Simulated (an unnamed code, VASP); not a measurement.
**ScTa3F in VASP and in the unnamed code**

INCAR

```
SYSTEM = ScTa3F
  PREC = Accurate
  ENCUT = 600
  EDIFF = 1E-6
  ISMEAR = 0
  SIGMA = 0.1
  LREAL = .FALSE.
  LASPH = .TRUE.
  NELM = 100
  ALGO = Normal
  ISIF = 3
  LWAVE = .FALSE.
  LCHARG = .FALSE.
  GGA = PE
  IBRION = 2
  NSW = 90
  EDIFFG = -0.04
```

File KPOINTS:

```
regular mesh
0
G
  6 6 4
  0 0 0
```

File POSCAR:

```
ScTa3F
1.0
    4.0902195000      0.0000000000      0.0000000000
   -2.0451097500      3.5422339900      0.0000000000
    0.0000000000      0.0000000000      5.0495610200
Sc Ta F
1 3 1
Direct
    0.3333333300      0.6666666700      0.5000000000
    0.0000000000      0.0000000000      0.7552470000
    0.0000000000      0.0000000000      0.2447530000
    0.6666666700      0.3333333300      0.5000000000
    0.6666666700      0.3333333300      0.0000000000
```

Input for the unnamed code:

```yaml
crystal:
  lattice:
    - [4.0902195, 0.0, 0.0]
    - [-2.04510975, 3.54223399, 0.0]
    - [0.0, 0.0, 5.04956102]
  atoms:
    - { symbol: Sc, position: [0.33333333, 0.66666667, 0.5] }
    - { symbol: Ta, position: [0.0, 0.0, 0.755247] }
    - { symbol: Ta, position: [0.0, 0.0, 0.244753] }
    - { symbol: Ta, position: [0.66666667, 0.33333333, 0.5] }
    - { symbol: F, position: [0.66666667, 0.33333333, 0.0] }
basis:
  ecutwfc: 420
kpoints:
  mp_grid: { grid: [6, 6, 4] }
hamiltonian:
  xc: pbe
scf:
  occupations: { method: gaussian, width: 0.1 }
  lower_state_search: "off"
output:
  forces: true
  stress: true
  eigenvalues: true
relax:
  adjacent_minimum: "off"
  f_tol: 0.04
  max_steps: 70
  cell: { stress_tol: 0.4 }
```

Change from the starting cell: species swapped into the GaNi3As type (P-6m2, No. 187).

Alike in both runs: task relaxation of cell and atoms; functional PBE; k mesh 6 × 6 × 4; occupations gaussian, width 0.1 eV; no spin polarisation.

|  | VASP | unnamed code |
| --- | --- | --- |
| version | VASP 6.6.1 | unnamed code |
| potentials or method | VASP PAW PBE potentials, release 64 (Sc_sv, Ta_pv, F), cutoff 600 eV | scalar-relativistic, plane waves, PAW |
| valence electrons in the cell | 51 | 57 |

The unnamed code gave:

* gap on the k mesh at the Fermi level, each at its own relaxed structure (eV): none
* relaxed volume (Å³/atom): 20.80
* relaxed length of the cell vector where the two differ most in proportion (Å): 5.212

**Question.** Which values does VASP return?

**Answer.** gap on the k mesh at the Fermi level, each at its own relaxed structure (eV): none; relaxed volume (Å³/atom): 20.72; relaxed length of the cell vector where the two differ most in proportion (Å): 5.236.

A gap of «none» marks a metal or a gap that the smearing closes. VASP's potentials hold 51 valence electrons a cell and the unnamed code's 57, so a difference there can come from the potentials and not from the codes.

Spin-orbit coupling is off throughout. Noted on VASP's run: the volume moved by over 15 %.

Cost of the runs:

|  | VASP | unnamed code |
| --- | --- | --- |
| wall time | not given | 135 s |
| run on | 1 core | 1 thread |
| processor | virtual AMD Turin | Intel Xeon at 2.5 GHz (Skylake/Cascade Lake) |
| launch command | `mpirun -np 1 vasp_std > vasp.out` | `dft run input.yaml --threads 1 --pin off --max-ram 2560MiB --backend cpu --events-out ev --progress --plain --runs-dir out` |

Each time is that of a single run on a host shared with other jobs, which can slow it. The unnamed code's time covers its whole relaxation, of 11 steps. The unnamed code was a development build. These times show the scale of the cost.
